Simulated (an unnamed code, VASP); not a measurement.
In in VASP and in the unnamed code

```xyz
1
Lattice="-1.8441 1.8441 1.8441 1.8441 -1.8441 1.8441 1.8441 1.8441 -1.8441" Properties=species:S:1:pos:R:3 pbc="T T T"
In    0.0000    0.0000    0.0000
```

Alike in both runs: task single point; functional HSE06; k mesh 6 × 6 × 6; occupations fermi-dirac, width 0.05 eV; no spin polarisation.

```csv
,VASP,unnamed code
version,VASP 6.6.1,unnamed code
potentials or method,"VASP PAW PBE potentials, release 64 (In_d)",unnamed-code PAW
plane-wave cutoff (eV),520,420
valence electrons in the cell,13,13
```

The unnamed code gave:

* gap on the k mesh at the Fermi level (eV): none
* pressure (GPa): 2.6

Task: Estimate VASP's values.

Result: gap on the k mesh at the Fermi level (eV): none; pressure (GPa): 2.2.

A gap of «none» marks a metal or a gap that the smearing closes.

The k mesh is coarse, so the values compare programs but aren't converged.

Run times:

- unnamed code: 9 s of wall time on 1 NVIDIA H100 GPU, with 2 threads of an AMD EPYC 7R13 (Zen 3).

Each run was timed once on a host shared with other jobs, which can slow it. A time includes anything else that the run computed. The unnamed code was a development build. These times show the scale of the cost.
